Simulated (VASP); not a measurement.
Input of a VASP 6.6.1 run:

INCAR

```
ALGO = Normal
EDIFF = 1E-6
ENCUT = 520
GGA = PE
ISIF = 2
ISMEAR = 0
LASPH = T
LCHARG = F
LREAL = F
LWAVE = F
NBANDS = 26
NELM = 100
PREC = Accurate
SIGMA = 0.1
```

File KPOINTS:

```
k-points
0
Gamma
  8 8 6
```

POSCAR

```
Br
1.0
    2.6600688455     -4.1390786686      0.0000000000
    2.6600688455      4.1390786686      0.0000000000
    0.0000000000      0.0000000000      8.0437620383
Br
5
Direct
    0.5000000000      0.0000000000      0.3076847116
    0.0000000000      0.5000000000      0.6923152884
    0.0000000000      0.5000000000      0.3076847116
    0.5000000000      0.0000000000      0.6923152884
    0.0000000000      0.0000000000      0.0000000000
```

Potentials or basis: VASP PAW PBE potentials, release 64 (Br).

Launch:

```sh
$ cat potpaw_PBE.64/Br/POTCAR > POTCAR
$ mpirun -np 1 vasp_std > vasp.out
```

(1) What does it give for the pressure?

(2) What does it give for the band gap on the k mesh?

Results:

(1) 0.0 GPa.

(2) zero (an odd number of electrons rules out a gap without spin polarisation).

Caveat: an odd number of electrons without spin polarisation forces a metal; a magnetic or distorted state may lie lower.

Cost: the PBE single point behind this (5 atoms in its input) took 4.8 min of wall time on one MPI rank of Intel Xeon Platinum 8488C (Sapphire Rapids). The host was shared with other jobs.
